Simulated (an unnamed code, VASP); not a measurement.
**Sr2ZnMoF6: VASP beside the unnamed code**

```
CELL_PARAMETERS angstrom
0.00000 4.16657 4.16657
4.16657 0.00000 4.16657
4.16657 4.16657 0.00000
ATOMIC_POSITIONS crystal
Mo 0.00000 0.00000 0.00000
Zn 0.50000 0.50000 0.50000
Sr 0.25000 0.25000 0.25000
Sr 0.75000 0.75000 0.75000
F 0.75000 0.25000 0.25000
F 0.25000 0.75000 0.25000
F 0.25000 0.75000 0.75000
F 0.75000 0.25000 0.75000
F 0.25000 0.25000 0.75000
F 0.75000 0.75000 0.25000
```

Alike in both runs: task single point; functional r2SCAN; k mesh 7 × 7 × 7; no spin polarisation.

|  | VASP | unnamed code |
| --- | --- | --- |
| version | VASP 6.6.1 | unnamed code |
| potentials or method | VASP PAW PBE potentials, release 64 (Mo_sv, Zn, Sr_sv, F), cutoff 520 eV | PAW plane waves |
| occupations | fermi-dirac, width 0.1 eV | fermi-dirac |
| valence electrons in the cell | 88 | 88 |

The unnamed code gave:

```
pressure (GPa) : 9.1
```

Task: What did VASP give for the same quantities?

Result: Pressure (GPa): 9.4.

VASP's potentials were made for PBE, not for r2SCAN.
